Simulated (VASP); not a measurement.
Wanted: the native input for a VASP 6.6.1 run.

```
Task                   : single point
Functional             : LDA
Potentials or basis    : VASP PAW LDA potentials, release 64 (Ba_sv, O)
Cutoff                 : 600 eV
k mesh                 : 8 × 8 × 8
Occupations            : gaussian, width 0.02 eV
Spin                   : no spin polarisation
Dipole correction      : no
Further INCAR settings : ALGO = Normal; EDIFF = 1e-06; NBANDS = 15
```

The structure of BaO lies in POSCAR:

```
BaO
1.0
    0.0000000000      2.7169876876      2.7169876876
    2.7169876876      0.0000000000      2.7169876876
    2.7169876876      2.7169876876      0.0000000000
Ba O
1 1
Direct
    0.0000000000      0.0000000000      0.0000000000
    0.5000000000      0.5000000000      0.5000000000
```

These files were run (other wordings do the same):

INCAR

```
SYSTEM = BaO
PREC = Accurate ; ENCUT = 600
EDIFF = 1E-6 ; ISMEAR = 0
SIGMA = 0.02 ; LREAL = .False.
LASPH = .True. ; NELM = 120
ALGO = Normal ; ISIF = 2
LWAVE = .False. ; LCHARG = .True.
GGA = CA ; LELF = .True.
LVHAR = .True. ; NBANDS = 15
GGA_COMPAT = .False.
```

KPOINTS

```
Automatic mesh
0
Gamma
  8 8 8
  0 0 0
```

Potentials or basis: VASP PAW LDA potentials, release 64 (Ba_sv, O).

Command:

```sh
$ cat potpaw_LDA.64/Ba_sv/POTCAR potpaw_LDA.64/O/POTCAR > POTCAR
$ mpirun -np 1 vasp_std > vasp.out
```

It gave:

```
Pressure               : 2.2 GPa
Band gap on the k mesh : 1.60 eV
```

Caveat: spin-orbit coupling is left out, which moves the levels of the heavy elements.

Run time: 15 s on 1 thread of Intel(R) Xeon(R) Platinum 8488C (Sapphire Rapids), with other jobs on the host, peak memory 0.16 GiB.
